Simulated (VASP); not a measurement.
Here is a VASP 6.6.1 calculation.

INCAR

```
  ALGO = Normal
  EDIFF = 1E-6
  ENCUT = 500
  GGA = PE
  GGA_COMPAT = False
  ISIF = 2
  ISMEAR = 0
  LASPH = True
  LCHARG = True
  LELF = True
  LMAXMIX = 6
  LREAL = False
  LVHAR = True
  LWAVE = False
  NBANDS = 20
  NELM = 200
  PREC = Accurate
  SIGMA = 0.2
```

KPOINTS

```
k-points
0
Gamma
  6 6 6
```

The input POSCAR:

```
Pr2B
1.0
   -2.3675758742      2.3675758742      3.3325013700
    2.3675758742     -2.3675758742      3.3325013700
    2.3675758742      2.3675758742     -3.3325013700
Pr B
2 1
Direct
    0.7500000000      0.2500000000      0.5000000000
    0.2500000000      0.7500000000      0.5000000000
    0.0000000000      0.0000000000      0.0000000000
```

Potentials or basis: VASP PAW PBE potentials, release 64 (Pr_3, B), 4f in core.

Run with:

```console
$ cat potpaw_PBE.64/Pr_3/POTCAR potpaw_PBE.64/B/POTCAR > POTCAR
$ mpirun -np 1 vasp_std > vasp.out
```

(1) Estimate the pressure.

(2) Predict the band gap on the k mesh.

Results:

(1) 0.1 GPa.

(2) zero (an odd number of electrons rules out a gap without spin polarisation).

Caveat: spin-orbit coupling is left out, which moves the levels of the heavy elements; the 4f electrons are frozen in the core, so they carry no moment and show no levels.

Time and hardware: the PBE single point behind this (3 atoms in its input) took 17 s on one MPI rank of Intel Xeon 6975P-C (Granite Rapids). The host was shared with other jobs, which can slow a run.
